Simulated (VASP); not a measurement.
# Ga2PdS2 (Immm) in VASP: single point with PBE

Aim: the single point of Ga2PdS2 with PBE.

Everything below comes from runs of VASP 6.6.1. Logs are shortened: lines on timing, memory, paths and dates and some standing lists are left out, and cuts for length are marked.

## (1) The cell of the first run

It takes space group Immm (No. 71, orthorhombic). Conventional cell: a = 4.959 Å, b = 5.068 Å, c = 10.393 Å, α = 90.00°, β = 90.00°, γ = 90.00°. Within 2.8 Å of Ga (site symmetry mmm) lie 2 S at 2.10 Å and 2 Pd at 2.53 Å. Within 3.3 Å of Ga (site symmetry mmm) lie 2 Pd at 2.48 Å and 2 S at 3.10 Å. Pd (site symmetry mmm) has 4 Ga at 2.48 to 2.53 Å and 4 S at 3.29 Å within 3.3 Å. S (site symmetry mm2) has 1 Ga at 2.10 Å within 2.8 Å.

The cell was generated, and may not be a known phase.

## (2) Single point, PBE

INCAR reads:

```
PREC = Accurate ; ENCUT = 500
EDIFF = 1E-6 ; ISMEAR = 0
SIGMA = 0.15 ; LREAL = False
LASPH = True ; NELM = 120
ALGO = Normal ; ISIF = 2
LWAVE = False ; LCHARG = False
GGA = PE ; NBANDS = 32
GGA_COMPAT = False
```

KPOINTS reads:

```
Automatic mesh
0
Gamma
  4 4 4
```

POSCAR reads:

```
Ga2PdS2
1.0
   -2.4794369797      2.5338581905      5.1964530896
    2.4794369797     -2.5338581905      5.1964530896
    2.4794369797      2.5338581905     -5.1964530896
Ga Pd S
2 1 2
Direct
    0.5000000000      0.0000000000      0.5000000000
    0.0000000000      0.5000000000      0.5000000000
    0.0000000000      0.0000000000      0.0000000000
    0.7019507396      0.2019507396      0.5000000000
    0.2980492604      0.7980492604      0.5000000000
```

Potentials or basis: VASP PAW PBE potentials, release 64 (Ga_d, Pd, S).

The run is started by

```console
$ cat potpaw_PBE.64/Ga_d/POTCAR potpaw_PBE.64/Pd/POTCAR potpaw_PBE.64/S/POTCAR > POTCAR
$ mpirun -np 1 vasp_std > vasp.out
```

OUTCAR:

```text
PREC = Accurate
   ENCUT = 500
   EDIFF = 1E-6
   ISMEAR = 0
   LREAL = False
   LASPH = True
   NELM = 120
   ISIF = 2
   GGA = PE

 ion  position               nearest neighbor table
   1  0.500  0.000  0.500-   4 2.10   5 2.10   3 2.53   3 2.53
   2  0.000  0.500  0.500-   3 2.48   3 2.48
   3  0.000  0.000  0.000-   2 2.48   2 2.48   1 2.53   1 2.53
   4  0.702  0.202  0.500-   1 2.10
   5  0.298  0.798  0.500-   1 2.10

  LATTYP: Found a body centered orthorhombic cell.
 ALAT       =     4.9588739594
 B/A-ratio  =     1.0219490196
 C/A-ratio  =     2.0958197898

  Lattice vectors:

 A1 = (  -2.4794369797,   2.5338581905,   5.1964530896)
 A2 = (   2.4794369797,  -2.5338581905,   5.1964530896)
 A3 = (   2.4794369797,   2.5338581905,  -5.1964530896)

Analysis of symmetry for initial positions (statically):
=====================================================================
 Subroutine PRICEL returns:
 Original cell was already a primitive cell.

 Routine SETGRP: Setting up the symmetry group for a
 body centered orthorhombic supercell.

 Subroutine GETGRP returns: Found  8 space group operations
 (whereof  8 operations were pure point group operations)
 out of a pool of  8 trial point group operations.

The static configuration has the point symmetry D_2h.

Analysis of symmetry for dynamics (positions and initial velocities):
=====================================================================
 Subroutine PRICEL returns:
 Original cell was already a primitive cell.

 Routine SETGRP: Setting up the symmetry group for a
 body centered orthorhombic supercell.

 Subroutine GETGRP returns: Found  8 space group operations
 (whereof  8 operations were pure point group operations)
 out of a pool of  8 trial point group operations.

The dynamic configuration has the point symmetry D_2h.

 Subroutine INISYM returns: Found  8 space group operations
 (whereof  8 operations are pure point group operations),
 and found     1 'primitive' translations

----------------------------------------------------------------------------------------

                                     Primitive cell

  volume of cell :     130.5877

  direct lattice vectors                    reciprocal lattice vectors
    -2.479436980  2.533858191  5.196453090     0.000000000  0.197327539  0.096219477
     2.479436980 -2.533858191  5.196453090     0.201658685  0.000000000  0.096219477
     2.479436980  2.533858191 -5.196453090     0.201658685  0.197327539  0.000000000

  length of vectors
     6.290561960  6.290561960  6.290561960     0.219536661  0.223437716  0.282142486

  position of ions in fractional coordinates (direct lattice)
     0.500000000  0.000000000  0.500000000
     0.000000000  0.500000000  0.500000000
     0.000000000  0.000000000  0.000000000
     0.701950740  0.201950740  0.500000000
     0.298049260  0.798049260  0.500000000

  ion indices of the primitive-cell ions
   primitive index   ion index
                 1           1
                 2           2
                 3           3
                 4           4
                 5           5

----------------------------------------------------------------------------------------

 KPOINTS: Automatic mesh

Automatic generation of k-mesh.
 Grid dimensions read from file:
 generate k-points for:    4    4    4

 Generating k-lattice:

  Cartesian coordinates                     Fractional coordinates (reciprocal lattice)
     0.000000000  0.049331885  0.024054869     0.250000000 -0.000000000  0.000000000
     0.050414671  0.000000000  0.024054869     0.000000000  0.250000000  0.000000000
     0.050414671  0.049331885  0.000000000     0.000000000 -0.000000000  0.250000000

  Length of vectors
     0.054884165  0.055859429  0.070535622

  Shift w.r.t. Gamma in fractional coordinates (k-lattice)
     0.000000000  0.000000000  0.000000000

 Subroutine IBZKPT returns following result:
 ===========================================

 Found     18 irreducible k-points:

 Following reciprocal coordinates:
            Coordinates               Weight
  0.000000  0.000000  0.000000      1.000000
  0.250000  0.000000 -0.000000      4.000000
  0.500000  0.000000 -0.000000      2.000000
  0.000000  0.250000  0.000000      4.000000
  0.250000  0.250000  0.000000      8.000000
  0.500000  0.250000  0.000000      8.000000
[... 10 lines left out ...]
 -0.250000 -0.250000  0.250000      2.000000
  0.500000  0.500000  0.500000      1.000000
   k-points           NKPTS =     18   k-points in BZ     NKDIM =     18   number of bands    NBANDS=     32
   number of dos      NEDOS =    301   number of ions     NIONS =      5
   total plane-waves  NPLWV = 110592
   dimension x,y,z NGX =    48 NGY =   48 NGZ =   48
   dimension x,y,z NGXF=    96 NGYF=   96 NGZF=   96
   ions per type =               2   1   2
   NGX,Y,Z   is equivalent  to a cutoff of  12.69, 12.69, 12.69 a.u.
   NGXF,Y,Z  is equivalent  to a cutoff of  25.37, 25.37, 25.37 a.u.
 SYSTEM =  unknown system
   PREC   = accura    normal or accurate (medium, high low for compatibility)
   ISTART =      0    job   : 0-new  1-cont  2-samecut
   ICHARG =      2    charge: 1-file 2-atom 10-const
   ISPIN  =      1    spin polarized calculation?
   LNONCOLLINEAR =      F non collinear calculations
   LSORBIT =      F    spin-orbit coupling
   LASPH  =      T    aspherical Exc in radial PAW
   ENCUT  =  500.0 eV  36.75 Ry    6.06 a.u.  11.47 11.47 11.47*2*pi/ulx,y,z
   NELM   =    120;   NELMIN=  2; NELMDL= -5     # of ELM steps
   EDIFF  = 0.1E-05   stopping-criterion for ELM
   LREAL  =      F    real-space projection
   EDIFFG = 0.1E-04   stopping-criterion for IOM
   NSW    =      0    number of steps for IOM
   IBRION =     -1    ionic relax: 0-MD 1-quasi-New 2-CG
   NFREE  =      0    steps in history (QN), initial steepest desc. (CG)
   ISIF   =      2    stress and relaxation
   ISYM   =      2    0-nonsym 1-usesym 2-fastsym
   POTIM  = 0.5000    time-step for ionic-motion
   TEBEG  =    0.0;   TEEND  =   0.0 temperature during run
   PSTRESS=    0.0 pullay stress
   NELECT =      48.0000    total number of electrons
   NUPDOWN=      -1.0000    fix difference up-down
   EMIN   =  10.00;   EMAX   =-10.00  energy-range for DOS
   EFERMI =   0.00;   METHOD = LEGACY
   ISMEAR =     0;   SIGMA  =   0.15  broadening in eV -4-tet -1-fermi 0-gaus
   EFERMI_NEDOS =   21; number of points for ismear=-14 and -15
   IALGO  =     38    algorithm
   IMIX   =      4    mixing-type and parameters
     AMIX     =   0.40;   BMIX     =  1.00
     AMIX_MAG =   1.60;   BMIX_MAG =  1.00
  volume/ion in A,a.u.               =      26.12       176.25
  Fermi-wavevector in a.u.,A,eV,Ry     =   1.172702  2.216086 18.711150  1.375231
  Thomas-Fermi vector in A             =   2.309127
   LORBIT       =      0    0 simple, 1 ext, 2 COOP (PROOUT), +10 PAW based schemes
   GGA     = PE    functional components
   LHFCALC =     F    Hartree Fock is set to
   AEXX    =    0.0000 exact exchange contribution
   IVDW    =     0    specifies the selected vdW correction
   LEPSILON=     F    determine dielectric tensor
   LRPA    =     F    only Hartree local field effects (RPA)
 non-spin polarized calculation
 Gauss-broadening in eV      SIGMA  =   0.15
  energy-cutoff  :      500.00
  volume of cell :      130.59
 maximum number of plane-waves:      3327
 NGX is ok and might be reduce to    48

 number of electron      47.9999997 magnetization

 Free energy of the ion-electron system (eV)
  ---------------------------------------------------
  ext. energy  EPLUGINS =         0.00000000
  ---------------------------------------------------
  free energy    TOTEN  =       -18.33829911 eV

  energy without entropy =      -18.32959677  energy(sigma->0) =      -18.33394794

 E-fermi :   2.4236     XC(G=0):  -8.8183

 val. band max:        2.2662482089   @ k =  -0.2500   0.5000   0.2500
 cond. band min:       2.4725602852   @ k =   0.0000   0.2500   0.0000
 fundamental gap:      0.2063120762
 Fermi energy:         2.4235703777

 k-point     1 :       0.0000    0.0000    0.0000
  band No.  band energies     occupation
      1     -13.0213      2.00000
      2     -12.6685      2.00000
      3     -12.6551      2.00000
      4     -12.6410      2.00000
      5     -12.6206      2.00000
      6     -12.5773      2.00000
[... 24 lines left out ...]
     31       7.8664      0.00000
     32       7.9930      0.00000

 k-point     2 :       0.2500    0.0000   -0.0000
  band No.  band energies     occupation
      1     -13.0131      2.00000
      2     -12.6681      2.00000
      3     -12.6551      2.00000
      4     -12.6416      2.00000
      5     -12.6128      2.00000
      6     -12.5768      2.00000
[... 24 lines left out ...]
     31       8.0130      0.00000
     32       9.1148      0.00000

 k-point     3 :       0.5000    0.0000   -0.0000
  band No.  band energies     occupation
      1     -13.0049      2.00000
      2     -12.6678      2.00000
      3     -12.6551      2.00000
      4     -12.6422      2.00000
      5     -12.6042      2.00000
      6     -12.5763      2.00000
[... 24 lines left out ...]
     31       9.0022      0.00000
     32      10.1301      0.00000

 k-point     4 :       0.0000    0.2500    0.0000
  band No.  band energies     occupation
      1     -13.0138      2.00000
      2     -12.6661      2.00000
      3     -12.6547      2.00000
      4     -12.6189      2.00000
      5     -12.6095      2.00000
      6     -12.5738      2.00000
[... 444 lines left out ...]
     31       7.5027      0.00000
     32       9.1005      0.00000

 k-point    17 :      -0.2500   -0.2500    0.2500
  band No.  band energies     occupation
      1     -13.0077      2.00000
      2     -12.6696      2.00000
      3     -12.6550      2.00000
      4     -12.6427      2.00000
      5     -12.6206      2.00000
      6     -12.5771      2.00000
[... 24 lines left out ...]
     31       7.2929      0.00000
     32       8.4065      0.00000

 k-point    18 :       0.5000    0.5000    0.5000
  band No.  band energies     occupation
      1     -12.9962      2.00000
      2     -12.6696      2.00000
      3     -12.6548      2.00000
      4     -12.6428      2.00000
      5     -12.6206      2.00000
      6     -12.5769      2.00000
[... 24 lines left out ...]
     31       6.7962      0.00000
     32       8.9872      0.00000

------------------------ aborting loop because EDIFF is reached ----------------------------------------

  FORCE on cell =-STRESS in cart. coord.  units (eV):
  Direction    XX          YY          ZZ          XY          YZ          ZX
  --------------------------------------------------------------------------------------
  -------------------------------------------------------------------------------------
  Total        0.1962937      0.1845083     -0.0992209      0.0000000      0.0000000      0.0000000
  in kB        2.4083217      2.2637279     -1.2173388      0.0000000      0.0000000      0.0000000
  external PRESSURE =       1.1515702 kB  Pullay stress =       0.0000000 kB

 VOLUME and BASIS-vectors are now :
 -----------------------------------------------------------------------------
  energy-cutoff  :      500.00
  volume of cell :      130.59
      direct lattice vectors                 reciprocal lattice vectors
    -2.479436980  2.533858191  5.196453090     0.000000000  0.197327539  0.096219477
     2.479436980 -2.533858191  5.196453090     0.201658685  0.000000000  0.096219477
     2.479436980  2.533858191 -5.196453090     0.201658685  0.197327539  0.000000000

 POSITION                                       TOTAL-FORCE (eV/Angst)
 -----------------------------------------------------------------------------------
      0.00000      2.53386      0.00000        -0.000000     -0.000000     -0.000000
      2.47944      0.00000      0.00000        -0.000000     -0.000000     -0.000000
      0.00000      0.00000      0.00000        -0.000000     -0.000000     -0.000000
      0.00000      2.53386      2.09886         0.000000      0.000000     -0.090839
      2.47944      0.00000      3.09760        -0.000000      0.000000      0.090839
 -----------------------------------------------------------------------------------
    total drift:                               -0.000000     -0.000000      0.000000

  FREE ENERGIE OF THE ION-ELECTRON SYSTEM (eV)
  ---------------------------------------------------
  free  energy   TOTEN  =       -18.3382991135 eV

  energy  without entropy=      -18.3295967651  energy(sigma->0) =      -18.33394794
```

Wall time 76 s (1 thread of Intel Xeon 8481C, shared host); peak memory 0.36 GiB.

Results:

```yaml
Free_energy: -18.3383 eV
Pressure: 0.1 GPa
Largest_force: 0.091 eV/Å
Band_gap_on_the_k_mesh: zero (bands 24 and 25 overlap by 0.07 eV)
```

Forces in eV/Å, atoms in the order of the input:
```
Ga   0.000  0.000  0.000
Ga   0.000  0.000  0.000
Pd   0.000  0.000  0.000
S    0.000  0.000 -0.091
S    0.000  0.000  0.091
```

The gap in the log of VASP goes by the Fermi energy; the results here count the filled bands.